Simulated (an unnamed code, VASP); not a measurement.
## Si3C3N8 in VASP and in the unnamed code

```
CELL_PARAMETERS angstrom
7.11930 0.00000 0.04950
0.00000 2.71061 0.00000
-3.51705 0.00000 6.00449
ATOMIC_POSITIONS crystal
Si 0.57928 0.50000 0.81833
Si 0.83132 0.00000 0.23593
Si 0.78005 0.00000 0.59978
C 0.22409 0.50000 0.40499
C 0.18896 0.50000 0.77394
C 0.39866 0.00000 0.17755
N 0.31037 0.50000 0.64535
N 0.63908 0.00000 0.31738
N 0.72045 0.50000 0.68933
N 0.65105 0.00000 0.96949
N 0.05720 0.00000 0.70850
N 0.99349 0.50000 0.29783
N 0.30520 0.00000 0.33488
N 0.32081 0.50000 0.02672
```

Alike in both runs: task single point; functional PBE; k mesh 4 × 10 × 4; occupations fermi-dirac, width 0.02 eV; no spin polarisation.

|  | VASP | unnamed code |
| --- | --- | --- |
| version | VASP 6.6.1 | unnamed code |
| potentials or method | VASP PAW PBE potentials, release 64 (Si, C, N) | plane waves, PAW |
| plane-wave cutoff (eV) | 520 | 420 |
| valence electrons in the cell | 64 | 64 |

The unnamed code gave:

| Property | Result |
| --- | --- |
| gap on the k mesh at the Fermi level (eV) | 2.14 |
| pressure (GPa) | 5.7 |
| traceless stress, the component that is largest in VASP (GPa) | 0.35 |
| rms of the force components (eV/Å) | 0.115 |

Problem. What did VASP give for the same quantities?

Solution. gap on the k mesh at the Fermi level (eV): 2.14; pressure (GPa): 5.6; traceless stress, the component that is largest in VASP (GPa): 0.33; rms of the force components (eV/Å): 0.105.

Atom by atom the forces differ by 0.020 eV/Å (rms over components). The functional is the same, so the differences come from potentials, cutoffs and numerics.

Run times:

- unnamed code: 21 s of wall time on 1 NVIDIA H100 GPU, with 2 threads of an AMD EPYC 7R13 (Zen 3).

Each run was timed once on a host shared with other jobs, which can slow it. A run may also have computed things that aren't shown. The unnamed code was a development build. These times show the scale of the cost.
